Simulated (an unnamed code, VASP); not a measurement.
## Two plane-wave programs on PtS2

```
Pt S
1.0
     5.19448    0.00000    0.00000
     0.00000    5.19448    0.00000
     0.00000    0.00000    5.21930
Pt S
2 4
Direct
  0.00000 0.00000 0.00000
  0.50000 0.50000 0.50000
  0.75000 0.75000 0.75000
  0.25000 0.25000 0.75000
  0.75000 0.25000 0.25000
  0.25000 0.75000 0.25000
```

Alike in both runs: functional PBE; k mesh 4 × 4 × 4; occupations gaussian, width 0.1 eV; no spin polarisation.

The unnamed code relaxed the structure, and its values are those at the end. VASP's run is a single point on that final structure, the one shown.

```csv
,VASP,unnamed code
version,VASP 6.6.1,unnamed code
potentials or method,"VASP PAW PBE potentials, release 64 (Pt, S)","scalar-relativistic, plane waves, PAW"
plane-wave cutoff (eV),520,420
valence electrons in the cell,44,60
```

```csv
,VASP,unnamed code,unnamed code less VASP
gap on the k mesh at the Fermi level (eV),none,none,-
pressure (GPa),-0.2,0.0,+0.16
```

A gap of «none» marks a metal or a gap that the smearing closes. With one functional, cell and mesh, what is left measures potentials, basis and numerics. VASP's potentials hold 44 valence electrons a cell and the unnamed code's 60, so a difference there can come from the potentials and not from the codes.

Spin-orbit coupling is off throughout.

Run times:

|  | unnamed code | VASP |
| --- | --- | --- |
| wall time | 44 s | not given |
| run on | 1 thread | 1 core |
| processor | Arm Neoverse V2 | Intel Xeon 6975P-C (Granite Rapids) |
| launch command | `dft run input.yaml --threads 1 --pin off --max-ram 2560MiB --backend cpu --events-out ev --progress --plain --runs-dir out` | `mpirun -np 1 vasp_std > vasp.out` |

Each run was timed once on a host shared with other jobs, which can slow it. The unnamed code's time covers its whole relaxation, of 9 steps. The unnamed code was a development build.
